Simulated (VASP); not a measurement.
Here is a VASP 6.6.1 calculation.

Contents of INCAR:

```
ALGO = Normal
EDIFF = 1E-6
ENCUT = 600
GGA_COMPAT = False
ISIF = 2
ISMEAR = -1
LASPH = True
LCHARG = False
LREAL = False
LWAVE = False
NBANDS = 9
NELM = 120
PREC = Accurate
SIGMA = 0.05
```

The input KPOINTS:

```
k-points
0
Gamma
  20 20 12
```

File POSCAR:

```
Be
1.0
    2.2307041757      0.0000000000      0.0000000000
   -1.1153520879      1.9318464845      0.0000000000
    0.0000000000      0.0000000000      3.5054661012
Be
2
Direct
    0.3333333333      0.6666666667      0.2500000000
    0.6666666667      0.3333333333      0.7500000000
```

Potentials or basis: VASP PAW LDA potentials, release 64 (Be).

Launch:

```bash
$ cat potpaw_LDA.64/Be/POTCAR > POTCAR
$ mpirun -np 1 vasp_std > vasp.out
```

Q: What does it give for the band gap on the k mesh?

A: Zero (bands 2 and 3 overlap by 1.44 eV).

Q: What does it give for the pressure?

A: 0.5 GPa.

Timing: the LDA single point behind this (2 atoms in its input) took 33 s of wall time on one MPI rank of Intel Xeon (Emerald Rapids). The host was shared with other jobs.
